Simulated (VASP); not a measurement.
# Ba (P6/mmm) in VASP: single point with PBEsol

Aim: the single point of Ba with PBEsol.

All numbers are computed with VASP 6.6.1; they aren't measurements. Logs are shortened: lines on timing, memory, paths and dates and some standing lists are left out, and cuts for length are marked.

## (1) The cell of the first run

It takes space group P6/mmm (No. 191, hexagonal). Conventional cell: a = 5.144 Å, b = 5.144 Å, c = 3.066 Å, α = 90.00°, β = 90.00°, γ = 120.00°. Ba (site symmetry -6m2) has 5 Ba at 2.97 to 3.07 Å within 3.9 Å.

This isn't the form of Ba at room conditions, which is bcc.

## (2) Single point, PBEsol

INCAR

```
ALGO = Normal ; EDIFF = 1E-6
ENCUT = 500 ; GGA = PS
GGA_COMPAT = False ; ISIF = 2
ISMEAR = 1 ; LASPH = True
LCHARG = False ; LREAL = False
LWAVE = False ; NBANDS = 17
NELM = 120 ; PREC = Accurate
SIGMA = 0.1
```

KPOINTS

```
k-points
0
Gamma
  4 4 6
```

POSCAR

```
Ba
1.0
    5.1435755588      0.0000002122      0.0000000000
   -2.5717879632      4.4544669941      0.0000000000
    0.0000000000      0.0000000000      3.0658230386
Ba
2
Direct
    0.3333333333      0.6666666667      0.5000000000
    0.6666666667      0.3333333333      0.5000000000
```

Potentials or basis: VASP PAW PBE potentials, release 64 (Ba_sv).

The run is started by

```console
> cat potpaw_PBE.64/Ba_sv/POTCAR > POTCAR
> mpirun -np 1 vasp_std > vasp.out
```

OUTCAR:

```text
EDIFF = 1E-6
   ENCUT = 500
   GGA = PS
   ISIF = 2
   ISMEAR = 1
   LASPH = True
   LREAL = False
   NELM = 120
   PREC = Accurate

 ion  position               nearest neighbor table
   1  0.333  0.667  0.500-   2 2.97   2 2.97   2 2.97   2 4.27   2 4.27   2 4.27   2 4.27   2 4.27
                             2 4.27
   2  0.667  0.333  0.500-   1 2.97   1 2.97   1 2.97   1 4.27   1 4.27   1 4.27   1 4.27   1 4.27
                             1 4.27

  LATTYP: Found a hexagonal cell.
 ALAT       =     5.1435755588
 C/A-ratio  =     0.5960489942

  Lattice vectors:

 A1 = (   5.1435755588,   0.0000002122,   0.0000000000)
 A2 = (  -2.5717879632,   4.4544669941,   0.0000000000)
 A3 = (   0.0000000000,   0.0000000000,   3.0658230386)

Analysis of symmetry for initial positions (statically):
=====================================================================
 Subroutine PRICEL returns:
 Original cell was already a primitive cell.

 Routine SETGRP: Setting up the symmetry group for a
 hexagonal supercell.

 Subroutine GETGRP returns: Found 24 space group operations
 (whereof 24 operations were pure point group operations)
 out of a pool of 24 trial point group operations.

The static configuration has the point symmetry D_6h.

Analysis of symmetry for dynamics (positions and initial velocities):
=====================================================================
 Subroutine PRICEL returns:
 Original cell was already a primitive cell.

 Routine SETGRP: Setting up the symmetry group for a
 hexagonal supercell.

 Subroutine GETGRP returns: Found 24 space group operations
 (whereof 24 operations were pure point group operations)
 out of a pool of 24 trial point group operations.

The dynamic configuration has the point symmetry D_6h.

 Subroutine INISYM returns: Found 24 space group operations
 (whereof 24 operations are pure point group operations),
 and found     1 'primitive' translations

----------------------------------------------------------------------------------------

                                     Primitive cell

  volume of cell :      70.2438

  direct lattice vectors                    reciprocal lattice vectors
     5.143575559  0.000000212  0.000000000     0.194417281  0.112246880  0.000000000
    -2.571787963  4.454466994  0.000000000    -0.000000009  0.224493745  0.000000000
     0.000000000  0.000000000  3.065823039     0.000000000  0.000000000  0.326176686

  length of vectors
     5.143575559  5.143575559  3.065823039     0.224493745  0.224493745  0.326176686

[... 72 lines left out ...]
   LREAL  =      F    real-space projection
   EDIFFG = 0.1E-04   stopping-criterion for IOM
   NSW    =      0    number of steps for IOM
   IBRION =     -1    ionic relax: 0-MD 1-quasi-New 2-CG
   NFREE  =      0    steps in history (QN), initial steepest desc. (CG)
   ISIF   =      2    stress and relaxation
   ISYM   =      2    0-nonsym 1-usesym 2-fastsym
   POTIM  = 0.5000    time-step for ionic-motion
   TEBEG  =    0.0;   TEEND  =   0.0 temperature during run
   PSTRESS=    0.0 pullay stress
   NELECT =      20.0000    total number of electrons
   NUPDOWN=      -1.0000    fix difference up-down
   EMIN   =  10.00;   EMAX   =-10.00  energy-range for DOS
   EFERMI =   0.00;   METHOD = LEGACY
   ISMEAR =     1;   SIGMA  =   0.10  broadening in eV -4-tet -1-fermi 0-gaus
   EFERMI_NEDOS =   21; number of points for ismear=-14 and -15
   IALGO  =     38    algorithm
   IMIX   =      4    mixing-type and parameters
     AMIX     =   0.40;   BMIX     =  1.00
     AMIX_MAG =   1.60;   BMIX_MAG =  1.00
  volume/ion in A,a.u.               =      35.12       237.01
  Fermi-wavevector in a.u.,A,eV,Ry     =   1.077000  2.035234 15.781778  1.159928
  Thomas-Fermi vector in A             =   2.212899
   LORBIT       =      0    0 simple, 1 ext, 2 COOP (PROOUT), +10 PAW based schemes
   GGA     = PS    functional components
   LHFCALC =     F    Hartree Fock is set to
   AEXX    =    0.0000 exact exchange contribution
   IVDW    =     0    specifies the selected vdW correction
   LEPSILON=     F    determine dielectric tensor
   LRPA    =     F    only Hartree local field effects (RPA)
 non-spin polarized calculation
 Methfessel and Paxton  Order N= 1 SIGMA  =   0.10
  energy-cutoff  :      500.00
  volume of cell :       70.24
 maximum number of plane-waves:      1812
 NGX is ok and might be reduce to    40

 number of electron      19.9999999 magnetization

 Free energy of the ion-electron system (eV)
  ---------------------------------------------------
  ext. energy  EPLUGINS =         0.00000000
  ---------------------------------------------------
  free energy    TOTEN  =        -1.54678829 eV

  energy without entropy =       -1.54495981  energy(sigma->0) =       -1.54617880

 E-fermi :   3.9927     XC(G=0):  -9.4740

 val. band max:        3.9752227656   @ k =   0.2500   0.2500   0.5000
 cond. band min:       4.0559167693   @ k =   0.2500   0.0000   0.1667
 fundamental gap:      0.0806940037
 Fermi energy:         3.9926740104

 k-point     1 :       0.0000    0.0000    0.0000
  band No.  band energies     occupation
      1     -25.8156      2.00000
      2     -24.3815      2.00000
      3     -12.0572      2.00000
      4     -12.0572      2.00000
      5      -8.9961      2.00000
      6      -8.9961      2.00000
[... 297 lines left out ...]
      4     -11.8151      2.00000
      5     -11.6963      2.00000
      6     -10.3815      2.00000
[... 9 lines left out ...]
     16       9.1787      0.00000
     17       9.5549      0.00000

------------------------ aborting loop because EDIFF is reached ----------------------------------------

  FORCE on cell =-STRESS in cart. coord.  units (eV):
  Direction    XX          YY          ZZ          XY          YZ          ZX
  --------------------------------------------------------------------------------------
  -------------------------------------------------------------------------------------
  Total        5.5144194      5.5144194      6.0688694     -0.0000000     -0.0000000     -0.0000000
  in kB      125.7773425    125.7773425    138.4236854     -0.0000000     -0.0000000     -0.0000000
  external PRESSURE =     129.9927902 kB  Pullay stress =       0.0000000 kB

 VOLUME and BASIS-vectors are now :
 -----------------------------------------------------------------------------
  energy-cutoff  :      500.00
  volume of cell :       70.24
      direct lattice vectors                 reciprocal lattice vectors
     5.143575559  0.000000212  0.000000000     0.194417281  0.112246880  0.000000000
    -2.571787963  4.454466994  0.000000000    -0.000000009  0.224493745  0.000000000
     0.000000000  0.000000000  3.065823039     0.000000000  0.000000000  0.326176686

 POSITION                                       TOTAL-FORCE (eV/Angst)
 -----------------------------------------------------------------------------------
     -0.00000      2.96964      1.53291         0.000000      0.000000      0.000000
      2.57179      1.48482      1.53291        -0.000000     -0.000000      0.000000
 -----------------------------------------------------------------------------------
    total drift:                                0.000000     -0.000000      0.000000

  FREE ENERGIE OF THE ION-ELECTRON SYSTEM (eV)
  ---------------------------------------------------
  free  energy   TOTEN  =        -1.5467882918 eV

  energy  without entropy=       -1.5449598107  energy(sigma->0) =       -1.54617880
```

stdout:

```text
POSCAR found type information on POSCAR Ba
 POSCAR found :  1 types and       2 ions
 scaLAPACK will be used
 -----------------------------------------------------------------------------
|                                                                             |
|                                                                             |
|     You enforced a specific xc type in the INCAR file but a different       |
|     I HOPE YOU KNOW WHAT YOU ARE DOING!                                     |
|                                                                             |
 -----------------------------------------------------------------------------

 LDA part: xc-table for (Slater+PW92), standard interpolation
 POSCAR, INCAR and KPOINTS ok, starting setup
 FFT: planning ... GRIDC
 FFT: planning ... GRID_SOFT
 FFT: planning ... GRID
 WAVECAR not read
 entering main loop
```

Wall time 22 s (1 thread of Intel Xeon (Emerald Rapids), shared host); peak memory 0.18 GiB.

What came out:

```yaml
Free_energy: -1.5468 eV
Pressure: 13.0 GPa
Band_gap_on_the_k_mesh: zero (bands 10 and 11 overlap by 1.22 eV)
```

Stress tensor (GPa, compression positive):
```
12.58  0.00  0.00
 0.00 12.58  0.00
 0.00  0.00 13.84
```

Caveat: the cell stands under pressure; the PAW data sets were made with another functional, which shifts forces and pressure a little; spin-orbit coupling is left out, which moves the levels of the heavy elements.

The gap in the log of VASP goes by the Fermi energy; the results here count the filled bands.